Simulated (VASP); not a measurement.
# SiC62 (a cell with a defect) in VASP: notebook, part 2 of 3

VASP 6.6.1.

### 3 Single point, r2SCAN

POSCAR reads:

```
SiC62
1.0
    7.1076060000      0.0000000000      0.0000000000
    0.0000000000      7.1076060000      0.0000000000
    0.0000000000      0.0000000000      7.1076060000
C Si
62 1
Direct
    0.9999440000      0.9998960000      0.9995150000
    0.0113800000      0.0113330000      0.5007800000
    0.9969950000      0.5028100000      0.0025630000
    0.0036320000      0.4959710000      0.4996200000
    0.5028590000      0.9969480000      0.0025640000
    0.4960180000      0.0035870000      0.4996250000
    0.4995060000      0.4994560000      0.9992660000
    0.1248270000      0.1247800000      0.1244060000
    0.1453730000      0.1453260000      0.6427180000
    0.1217320000      0.6286210000      0.1215550000
    0.1244740000      0.6240740000      0.6250620000
    0.6286690000      0.1216850000      0.1215580000
    0.6241240000      0.1244250000      0.6250670000
    0.6243660000      0.6243170000      0.1252550000
    0.6327440000      0.6326920000      0.6362640000
    0.2495080000      0.2494610000      0.0031810000
    0.2498830000      0.7496200000      0.9978710000
    0.2456690000      0.7546310000      0.4994080000
    0.7496680000      0.2498340000      0.9978740000
    0.7546770000      0.2456210000      0.4994090000
    0.7499680000      0.7499190000      0.0008620000
    0.7526090000      0.7525590000      0.5017850000
    0.3755260000      0.3754790000      0.1235250000
    0.3329970000      0.3329460000      0.6493550000
    0.3763350000      0.8734590000      0.1220870000
    0.3747930000      0.8770600000      0.6255370000
    0.8735050000      0.3762870000      0.1220890000
    0.8771080000      0.3747430000      0.6255340000
    0.8755600000      0.8755110000      0.1254520000
    0.8812260000      0.8811770000      0.6251000000
    0.2507530000      0.0002270000      0.2477870000
    0.2536500000      0.0016680000      0.7558460000
    0.2448990000      0.5019670000      0.2438870000
    0.2424180000      0.4949170000      0.7569220000
    0.7524300000      0.9998790000      0.2510920000
    0.7509310000      0.0005030000      0.7494600000
    0.7512140000      0.4978250000      0.2480120000
    0.7524010000      0.5011970000      0.7526410000
    0.3827930000      0.1161810000      0.3570980000
    0.3784460000      0.1192850000      0.8844620000
    0.3594990000      0.6371740000      0.3633420000
    0.3747550000      0.6237170000      0.8750240000
    0.8810670000      0.1254420000      0.3771500000
    0.8756630000      0.1253800000      0.8746420000
    0.8749150000      0.6255660000      0.3740710000
    0.8757490000      0.6258390000      0.8764080000
    0.0002730000      0.2507050000      0.2477900000
    0.0017160000      0.2536010000      0.7558450000
    0.9999270000      0.7523810000      0.2510890000
    0.0005520000      0.7508820000      0.7494580000
    0.5020150000      0.2448540000      0.2438870000
    0.4949670000      0.2423690000      0.7569240000
    0.4978740000      0.7511670000      0.2480120000
    0.5012490000      0.7523520000      0.7526430000
    0.1162280000      0.3827460000      0.3571000000
    0.1193320000      0.3783970000      0.8844610000
    0.1254890000      0.8810220000      0.3771470000
    0.1254280000      0.8756150000      0.8746400000
    0.6372200000      0.3594530000      0.3633420000
    0.6237660000      0.3747060000      0.8750250000
    0.6256170000      0.8748660000      0.3740750000
    0.6258890000      0.8757010000      0.8764090000
    0.4779600000      0.4779120000      0.5058500000
```

INCAR.step1 reads:

```
PREC = Accurate
ENCUT = 580
ISMEAR = -1
SIGMA = 0.05
LREAL = Auto
LASPH = T
NELM = 120
ISYM = -1
NBANDS = 163
GGA = PE
ALGO = Normal
EDIFF = 1E-5
LWAVE = T
LCHARG = F
GGA_COMPAT = F
```

INCAR.step2 reads:

```
PREC = Accurate
ENCUT = 580
EDIFF = 1E-6
ISMEAR = -1
SIGMA = 0.05
LREAL = Auto
LASPH = T
NELM = 120
ALGO = Normal
ISIF = 2
LWAVE = F
LCHARG = F
METAGGA = R2SCAN
LMIXTAU = T
ISYM = -1
NBANDS = 163
ISTART = 1
GGA_COMPAT = F
```

KPOINTS reads:

```
explicit points
1
Reciprocal
  0.25000000   0.25000000   0.25000000 1
```

Potentials or basis: VASP PAW PBE potentials, release 64 (C, Si).

Started as:

```
cat potpaw_PBE.64/C/POTCAR potpaw_PBE.64/Si/POTCAR > POTCAR
cp INCAR.step1 INCAR
mpirun -np 1 vasp_std > vasp.out
cp INCAR.step2 INCAR
mpirun -np 1 vasp_std > vasp.out
```

OUTCAR:

```text
PREC = Accurate
   ENCUT = 580
   EDIFF = 1E-6
   ISMEAR = -1
   LREAL = Auto
   LASPH = T
   NELM = 120
   ISIF = 2
   METAGGA = R2SCAN
   ISYM = -1
   ISTART = 1

 ion  position               nearest neighbor table
   1  1.000  1.000  1.000-  44 1.54  58 1.54   8 1.54  29 1.54
   2  0.011  0.011  0.501-  43 1.51  57 1.51  30 1.58   9 1.68
   3  0.997  0.503  0.003-  56 1.50  27 1.52  10 1.52  46 1.52
   4  0.004  0.496  0.500-  55 1.52  28 1.53  11 1.54  45 1.58
   5  0.503  0.997  0.003-  40 1.50  25 1.52  12 1.52  62 1.52
   6  0.496  0.004  0.500-  39 1.52  26 1.53  13 1.54  61 1.58
[... 9 lines left out ...]
  16  0.250  0.249  0.003-   8 1.52  23 1.53  56 1.55  40 1.55
  17  0.250  0.750  0.998-  10 1.53  42 1.53  58 1.53  25 1.54
[... 6 lines left out ...]
  24  0.333  0.333  0.649-  52 1.52  34 1.52  63 1.78   9 1.89
  25  0.376  0.873  0.122-   5 1.52  53 1.52  17 1.54  31 1.55
  26  0.375  0.877  0.626-   6 1.53  32 1.54  18 1.55  54 1.55
  27  0.874  0.376  0.122-   3 1.52  37 1.52  19 1.54  47 1.55
  28  0.877  0.375  0.626-   4 1.53  48 1.54  20 1.55  38 1.55
  29  0.876  0.876  0.125-  49 1.53  35 1.53   1 1.54  21 1.54
  30  0.881  0.881  0.625-  50 1.54  36 1.54  22 1.56   2 1.58
  31  0.251  0.000  0.248-  39 1.47   8 1.53  57 1.53  25 1.55
  32  0.254  0.002  0.756-   9 1.51  40 1.52  58 1.53  26 1.54
  33  0.245  0.502  0.244-  55 1.48  41 1.52  10 1.53  23 1.55  63 2.50
  34  0.242  0.495  0.757-  56 1.51  24 1.52  11 1.56  42 1.56  63 2.45
  35  0.752  1.000  0.251-  29 1.53  61 1.54  12 1.54  43 1.56
  36  0.751  0.001  0.749-  30 1.54  44 1.54  13 1.54  62 1.55
  37  0.751  0.498  0.248-  59 1.52  27 1.52  14 1.54  45 1.55
  38  0.752  0.501  0.753-  15 1.51  46 1.53  60 1.55  28 1.55
  39  0.383  0.116  0.357-  31 1.47  51 1.48   6 1.52
  40  0.378  0.119  0.884-   5 1.50  52 1.51  32 1.52  16 1.55
  41  0.359  0.637  0.363-  18 1.51  53 1.52  33 1.52  63 1.74
  42  0.375  0.624  0.875-   7 1.53  17 1.53  54 1.55  34 1.56
  43  0.881  0.125  0.377-   2 1.51  20 1.51  47 1.53  35 1.56
  44  0.876  0.125  0.875-  48 1.53  19 1.53   1 1.54  36 1.54
  45  0.875  0.626  0.374-  49 1.54  22 1.55  37 1.55   4 1.58
  46  0.876  0.626  0.876-   3 1.52  38 1.53  21 1.54  50 1.55
  47  0.000  0.251  0.248-  55 1.47   8 1.53  43 1.53  27 1.55
  48  0.002  0.254  0.756-   9 1.51  56 1.52  44 1.53  28 1.54
  49  1.000  0.752  0.251-  29 1.53  45 1.54  10 1.54  57 1.56
[... 222 lines left out ...]
   LEPSILON=     F    determine dielectric tensor
   LRPA    =     F    only Hartree local field effects (RPA)
 non-spin polarized calculation
  energy-cutoff  :      580.00
  volume of cell :      359.06
 maximum number of plane-waves:     11407
 NGX is ok and might be reduce to    56

 number of electron     251.9999999 magnetization

 Free energy of the ion-electron system (eV)
  ---------------------------------------------------
  ext. energy  EPLUGINS =         0.00000000
  ---------------------------------------------------
  free energy    TOTEN  =      -607.83059164 eV

  energy without entropy =     -607.83056875  energy(sigma->0) =     -607.83058019

 E-fermi :  11.0104     XC(G=0): -14.2513

 val. band max:       10.4299403189   @ k =   0.2500   0.2500   0.2500
 cond. band min:      11.5909430889   @ k =   0.2500   0.2500   0.2500
 fundamental gap:      1.1610027700
 Fermi energy:        11.0104417505

 k-point     1 :       0.2500    0.2500    0.2500
  band No.  band energies     occupation
      1     -12.4988      2.00000
      2     -11.4316      2.00000
      3     -11.3294      2.00000
      4     -11.0632      2.00000
      5     -10.2283      2.00000
      6     -10.1703      2.00000
[... 130 lines left out ...]
    137      16.3179      0.00000
    138      16.7973      0.00000
 [bands above 138 left out]

------------------------ aborting loop because EDIFF is reached ----------------------------------------

  FORCE on cell =-STRESS in cart. coord.  units (eV):
  Direction    XX          YY          ZZ          XY          YZ          ZX
  --------------------------------------------------------------------------------------
  -------------------------------------------------------------------------------------
  Total       13.5207847     13.5203479     50.0095117    -17.4414536     -4.9159983     -4.9160286
  in kB       60.3312668     60.3293179    223.1480830    -77.8257337    -21.9357391    -21.9358744
  external PRESSURE =     114.6028892 kB  Pullay stress =       0.0000000 kB

 VOLUME and BASIS-vectors are now :
 -----------------------------------------------------------------------------
  energy-cutoff  :      580.00
  volume of cell :      359.06
      direct lattice vectors                 reciprocal lattice vectors
     7.107606000  0.000000000  0.000000000     0.140694349  0.000000000  0.000000000
     0.000000000  7.107606000  0.000000000     0.000000000  0.140694349  0.000000000
     0.000000000  0.000000000  7.107606000     0.000000000  0.000000000  0.140694349

 POSITION                                       TOTAL-FORCE (eV/Angst)
 -----------------------------------------------------------------------------------
      7.10721      7.10687      7.10416         0.006974      0.006993      0.012515
      0.08088      0.08055      3.55935        -0.020480     -0.020385     -0.109337
      7.08625      3.57378      0.01822         0.024062     -0.007230     -0.009212
      0.02581      3.52517      3.55110         0.008293      0.009449     -0.002025
      3.57412      7.08591      0.01822        -0.007169      0.023828     -0.009344
      3.52550      0.02549      3.55114         0.009884      0.007547     -0.002746
[... 55 lines left out ...]
      4.44857      6.22414      6.22917        -0.036488     -0.012988      0.003541
      3.39715      3.39681      3.59538         0.080676      0.081729     -0.153235
 -----------------------------------------------------------------------------------
    total drift:                               -0.001729     -0.000541      0.002776

  FREE ENERGIE OF THE ION-ELECTRON SYSTEM (eV)
  ---------------------------------------------------
  free  energy   TOTEN  =      -607.8305916377 eV

  energy  without entropy=     -607.8305687516  energy(sigma->0) =     -607.83058019
```

OUTCAR.step1:

```text
PREC = Accurate
   ENCUT = 580
   ISMEAR = -1
   LREAL = Auto
   LASPH = T
   NELM = 120
[... 469 lines left out ...]
      3.57412      7.08591      0.01822         0.003641      0.004217     -0.004984
      3.52550      0.02549      3.55114         0.013939     -0.003885     -0.009090
[... 55 lines left out ...]
      4.44857      6.22414      6.22917        -0.000549     -0.006400     -0.002822
      3.39715      3.39681      3.59538         0.016378      0.017490     -0.035714
 -----------------------------------------------------------------------------------
    total drift:                               -0.001784     -0.001376      0.003055

  FREE ENERGIE OF THE ION-ELECTRON SYSTEM (eV)
  ---------------------------------------------------
  free  energy   TOTEN  =      -558.8789679331 eV

  energy  without entropy=     -558.8788982713  energy(sigma->0) =     -558.87893310
```

OSZICAR.step1:

```text
N       E                     dE             d eps       ncg     rms          rms(c)
DAV:   1     0.912543984926E+03    0.91254E+03   -0.14471E+05   326   0.166E+03
DAV:   2    -0.501885164494E+03   -0.14144E+04   -0.13527E+04   393   0.305E+02
DAV:   3    -0.579316579578E+03   -0.77431E+02   -0.76592E+02   396   0.672E+01
DAV:   4    -0.581096251083E+03   -0.17797E+01   -0.17733E+01   412   0.101E+01
DAV:   5    -0.581132775430E+03   -0.36524E-01   -0.36475E-01   404   0.147E+00    0.329E+01
DAV:   6    -0.564017827946E+03    0.17115E+02   -0.15019E+01   372   0.932E+00    0.191E+01
DAV:   7    -0.558854503965E+03    0.51633E+01   -0.13935E+01   380   0.893E+00    0.511E+00
DAV:   8    -0.558870886998E+03   -0.16383E-01   -0.57501E-01   388   0.202E+00    0.194E+00
DAV:   9    -0.558879952659E+03   -0.90657E-02   -0.86816E-02   404   0.788E-01    0.418E-01
DAV:  10    -0.558878445749E+03    0.15069E-02   -0.11221E-02   388   0.311E-01    0.148E-01
DAV:  11    -0.558878878429E+03   -0.43268E-03   -0.21415E-03   404   0.125E-01    0.504E-02
DAV:  12    -0.558878934737E+03   -0.56309E-04   -0.86052E-05   396   0.265E-02    0.231E-02
DAV:  13    -0.558878966114E+03   -0.31377E-04   -0.43765E-05   284   0.164E-02    0.120E-02
DAV:  14    -0.558878967933E+03   -0.18191E-05   -0.19889E-05   228   0.806E-03
   1 F= -.55887897E+03 E0= -.55887893E+03  d E =-.696619E-04
```

Wall time 16 min (1 thread of Intel Xeon 8259CL, shared host); peak memory 0.48 GiB.

Results:

| Property | Result |
| --- | --- |
| Free energy | -607.8306 eV |
| Pressure | 11.5 GPa |
| Largest force | 0.560 eV/Å |
| Band gap on the k mesh | 1.16 eV |

Forces in eV/Å, atoms in the order of the input:
```
C    0.007  0.007  0.013
C   -0.020 -0.020 -0.109
C    0.024 -0.007 -0.009
C    0.008  0.009 -0.002
C   -0.007  0.024 -0.009
C    0.010  0.008 -0.003
C    0.004  0.005  0.012
C    0.006  0.006 -0.006
C   -0.072 -0.073  0.097
C    0.002 -0.038 -0.014
C   -0.029 -0.008 -0.003
C   -0.038  0.001 -0.014
C   -0.009 -0.028 -0.004
C   -0.010 -0.010 -0.015
C   -0.247 -0.246 -0.170
C    0.003  0.003  0.043
C   -0.005  0.009  0.009
C   -0.006  0.021 -0.045
C    0.010 -0.005  0.009
C    0.020 -0.006 -0.045
C    0.010  0.010 -0.004
C    0.010  0.009  0.002
C   -0.012 -0.012 -0.034
C    0.342  0.342 -0.284
C    0.029 -0.015 -0.019
C   -0.009  0.013 -0.014
C   -0.014  0.028 -0.019
C    0.013 -0.009 -0.013
C   -0.009 -0.009  0.006
C   -0.022 -0.022  0.038
C    0.051  0.030  0.034
C   -0.003  0.024  0.014
C   -0.071  0.039  0.019
C   -0.015 -0.047  0.048
C    0.009 -0.011 -0.012
C    0.013  0.010  0.005
C    0.010 -0.035 -0.009
C    0.018  0.064  0.019
C   -0.047  0.017 -0.033
C    0.052 -0.036 -0.026
C    0.213 -0.305  0.284
C   -0.008 -0.004  0.020
C    0.005  0.013  0.034
C   -0.006  0.007 -0.011
C   -0.012  0.007 -0.007
C   -0.013 -0.036  0.003
C    0.031  0.051  0.034
C    0.024 -0.003  0.014
C   -0.010  0.009 -0.012
C    0.010  0.012  0.005
C    0.038 -0.071  0.019
C   -0.047 -0.015  0.048
C   -0.035  0.010 -0.009
C    0.064  0.018  0.018
C    0.017 -0.048 -0.034
C   -0.036  0.052 -0.026
C    0.013  0.005  0.035
C    0.007 -0.007 -0.011
C   -0.304  0.212  0.283
C   -0.004 -0.008  0.019
C    0.006 -0.012 -0.008
C   -0.036 -0.013  0.004
Si   0.081  0.082 -0.153
```

Levels at points of the mesh, in eV from the valence-band top:
```tsv
k point	band 123	band 124	band 125	band 126	band 127	band 128	band 129	band 130
(0.25, 0.25, 0.25)	-2.08	-1.39	-1.29	0.00	1.16	2.58	4.63	4.64
```

Caveat: the PAW data sets were made with another functional, which shifts forces and pressure a little.

[end of part 2 of 3]
